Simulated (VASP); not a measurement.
Write the native input for VASP 6.6.1 that does the following.

```yaml
Task: single point
Functional: PBE
Potentials_or_basis: VASP PAW PBE potentials, release 64 (Sc_sv)
Cutoff: 520 eV
k_mesh: 14 × 14 × 14
Occupations: fermi-dirac, width 0.08 eV
Spin: no spin polarisation
Dipole_correction: no
k_mesh_for_the_DOS: 21 × 21 × 21
Occupations_for_the_DOS: tetrahedron
Further_INCAR_settings: ALGO = Normal; EDIFF = 1e-06; NBANDS = 18
```

Sc:

```xyz
2
Lattice="-2.2332 2.2332 1.3654 2.2332 -2.2332 1.3654 2.2332 2.2332 -1.3654" Properties=species:S:1:pos:R:3 pbc="T T T"
Sc    0.0000   -1.1166   -0.3414
Sc    0.0000    1.1166    0.3414
```

These files were run (other wordings do the same):

POSCAR

```
Sc
1.0
   -2.2332106334      2.2332106334      1.3654179664
    2.2332106334     -2.2332106334      1.3654179664
    2.2332106334      2.2332106334     -1.3654179664
Sc
2
Direct
   -0.3750000000     -0.1250000000     -0.2500000000
    0.3750000000      0.1250000000      0.2500000000
```

INCAR.step1

```
ALGO = Normal ; EDIFF = 1E-6
ENCUT = 520 ; GGA = PE
ISIF = 2 ; ISMEAR = -1
LASPH = T ; LCHARG = T
LMAXMIX = 4 ; LREAL = F
LWAVE = F ; NBANDS = 18
NELM = 80 ; PREC = Accurate
SIGMA = 0.08
```

KPOINTS.step1

```
k-points
0
Gamma
  14 14 14
```

INCAR.step2

```
ALGO = Normal ; EDIFF = 1E-6
ENCUT = 520 ; GGA = PE
ICHARG = 11 ; ISIF = 2
ISMEAR = -5 ; LASPH = T
LCHARG = F ; LMAXMIX = 4
LORBIT = 10 ; LREAL = F
LWAVE = F ; NBANDS = 18
NEDOS = 2001 ; NELM = 80
PREC = Accurate ; SIGMA = 0.08
```

KPOINTS.step2

```
k-points
0
Gamma
  21 21 21
```

Potentials or basis: VASP PAW PBE potentials, release 64 (Sc_sv).

Run with:

```sh
$ cat potpaw_PBE.64/Sc_sv/POTCAR > POTCAR
$ cp INCAR.step1 INCAR
$ cp KPOINTS.step1 KPOINTS
$ mpirun -np 1 vasp_std > vasp.out
$ cp INCAR.step2 INCAR
$ cp KPOINTS.step2 KPOINTS
$ mpirun -np 1 vasp_std > vasp.out
```

Results of the run:

The valence electrons inside the program's atomic spheres are Sc 10.32.

It took 2.9 min on 1 thread of Intel(R) Xeon(R) 6975P-C (Granite Rapids), with other jobs on the host, peak memory 0.45 GiB.
